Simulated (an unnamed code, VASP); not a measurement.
## Two plane-wave programs on TiMo

Contents of INCAR:

```
  PREC = Accurate
  ENCUT = 500
  EDIFF = 1E-7
  ISMEAR = 0
  SIGMA = 0.1
  LREAL = F
  LASPH = T
  NELM = 120
  ALGO = Normal
  ISIF = 3
  LWAVE = F
  LCHARG = F
  GGA = PE
  IBRION = 2
  NSW = 90
  EDIFFG = -0.04
  GGA_COMPAT = F
  NELMIN = 4
```

File KPOINTS:

```
regular mesh
0
Gamma
  6 6 6
```

File POSCAR:

```
TiMo
1.0
    0.0000000000      2.6558235200      2.6558235200
    2.6558235200      0.0000000000      2.6558235200
    2.6558235200      2.6558235200      0.0000000000
Ti Mo
1 1
Direct
    0.5000000000      0.5000000000      0.5000000000
    0.0000000000      0.0000000000      0.0000000000
```

Input for the unnamed code:

```yaml
crystal:
  lattice:
    - [0.0, 2.65582352, 2.65582352]
    - [2.65582352, 0.0, 2.65582352]
    - [2.65582352, 2.65582352, 0.0]
  atoms:
    - { symbol: Ti, position: [0.5, 0.5, 0.5] }
    - { symbol: Mo, position: [0.0, 0.0, 0.0] }
basis:
  ecutwfc: 420
kpoints:
  mp_grid: { grid: [6, 6, 6] }
hamiltonian:
  xc: pbe
scf:
  occupations: { method: gaussian, width: 0.1 }
  lower_state_search: "off"
output:
  forces: true
  stress: true
  eigenvalues: true
relax:
  adjacent_minimum: "off"
  f_tol: 0.04
  max_steps: 70
  cell: { stress_tol: 0.4 }
```

Alike in both runs: task relaxation of cell and atoms; functional PBE; k mesh 6 × 6 × 6; occupations gaussian, width 0.1 eV; no spin polarisation.

|  | VASP | unnamed code |
| --- | --- | --- |
| version | VASP 6.6.1 | unnamed code |
| potentials or method | VASP PAW PBE potentials, release 64 (Ti_sv, Mo_sv) | scalar-relativistic, plane waves, PAW |
| plane-wave cutoff (eV) | 500 | 420 |
| valence electrons in the cell | 26 | 26 |

The unnamed code gave:

```
gap on the k mesh at the Fermi level, each at its own relaxed structure (eV)  : none
relaxed volume (Å³/atom)                                                      : 17.44
relaxed length of the cell vector where the two differ most in proportion (Å) : 3.668
```

Q: Estimate VASP's values.

A: gap on the k mesh at the Fermi level, each at its own relaxed structure (eV): none; relaxed volume (Å³/atom): 17.47; relaxed length of the cell vector where the two differ most in proportion (Å): 3.669.

A gap of «none» marks a metal or a gap that the smearing closes.

Run times:

- unnamed code: 6.2 s of wall time on 1 thread of an Intel Xeon at 2.7 GHz, started by `dft run input.yaml --threads 1 --pin off --max-ram 2560MiB --backend cpu --events-out ev --progress --plain --runs-dir out`.

Each run was timed once on a host shared with other jobs, which can slow it. The unnamed code's time covers its whole relaxation, of 5 steps. The unnamed code was a development build. These times show the scale of the cost.
